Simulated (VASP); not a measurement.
Sr8Zr8O25 (a cell with a defect), 41 atoms in the cell. The cell holds a defect, 41 atoms: a = 8.260 Å, b = 8.260 Å, c = 8.260 Å, α = 90.00°, β = 90.00°, γ = 90.00°. 

- Program: VASP 6.6.1
- Task: single point
- Functional: PBEsol
- Potentials or basis: VASP PAW PBE potentials, release 64 (Sr_sv, Zr_sv, O)
- Cutoff: 520 eV
- k mesh: 1 × 1 × 1, shifted
- Occupations: fermi-dirac, width 0.05 eV
- Spin: no spin polarisation
- Dipole correction: no
- Further INCAR settings: LREAL = Auto; ALGO = Normal; EDIFF = 1e-06; NBANDS = 189; ISYM = 0

Potentials or basis: VASP PAW PBE potentials, release 64 (Sr_sv, Zr_sv, O).

Launch:

```bash
$ cat potpaw_PBE.64/Sr_sv/POTCAR potpaw_PBE.64/Zr_sv/POTCAR potpaw_PBE.64/O/POTCAR > POTCAR
$ mpirun -np 1 vasp_std > vasp.out
```

Hardware: 1 thread of Oxide Virtual Turin-like Processor, with other jobs on the host.

Question: How long does it take, and how much memory?

Answer: Run time: 24 min on 1 thread of Oxide Virtual Turin-like Processor, with other jobs on the host, peak memory 0.69 GiB. Counts: scf iterations 17, k points 4.
